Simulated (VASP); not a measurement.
Set up this calculation in VASP 6.6.1, as the native input.

| Quantity | Value |
| --- | --- |
| Task | single point |
| Functional | r2SCAN |
| Potentials or basis | VASP PAW PBE potentials, release 64 (Fe) |
| Cutoff | 520 eV |
| k mesh | 16 × 16 × 16 |
| Occupations | fermi-dirac, width 0.1 eV |
| Spin | no spin polarisation |
| Dipole correction | no |
| Further INCAR settings | ALGO = Normal; EDIFF = 1e-07; NBANDS = 10 |

The system is Fe.

```
CELL_PARAMETERS angstrom
2.23918 0.00000 0.00000
0.00000 2.23918 0.00000
0.00000 0.00000 2.23918
ATOMIC_POSITIONS crystal
Fe 0.00000 0.00000 0.00000
```

The input as run:

POSCAR

```
Fe
1.0
    2.2391755298      0.0000000000      0.0000000000
    0.0000000000      2.2391755298      0.0000000000
    0.0000000000      0.0000000000      2.2391755298
Fe
1
Direct
    0.0000000000      0.0000000000      0.0000000000
```

INCAR.step1

```
SYSTEM = Fe
  ALGO = Normal
  EDIFF = 1E-4
  ENCUT = 520
  GGA = PE
  ISMEAR = -1
  LASPH = .True.
  LCHARG = .False.
  LREAL = .False.
  LWAVE = .True.
  NBANDS = 10
  NELM = 60
  PREC = Accurate
  SIGMA = 0.1
```

INCAR.step2

```
SYSTEM = Fe
  ALGO = Normal
  EDIFF = 1E-7
  ENCUT = 520
  ISIF = 2
  ISMEAR = -1
  ISTART = 1
  LASPH = .True.
  LCHARG = .False.
  LMIXTAU = .True.
  LREAL = .False.
  LWAVE = .False.
  METAGGA = R2SCAN
  NBANDS = 10
  NELM = 60
  PREC = Accurate
  SIGMA = 0.1
```

KPOINTS

```
k-points
0
Gamma
  16 16 16
  0 0 0
```

Potentials or basis: VASP PAW PBE potentials, release 64 (Fe).

Launch:

```sh
$ cat potpaw_PBE.64/Fe/POTCAR > POTCAR
$ cp INCAR.step1 INCAR
$ mpirun -np 1 vasp_std > vasp.out
$ cp INCAR.step2 INCAR
$ mpirun -np 1 vasp_std > vasp.out
```

It gave:

```yaml
Pressure: 0.3 GPa
Band_gap_on_the_k_mesh: zero (band 4 reaches 8.33 eV, above the bottom of band 5 at 5.38 eV)
```

Caveat: the PAW data sets were made with another functional, which shifts forces and pressure a little; the run has no spin polarisation.

Wall time 28 s on 1 thread of Intel(R) Xeon(R) 6975P-C (Granite Rapids), with other jobs on the host, peak memory 0.13 GiB.
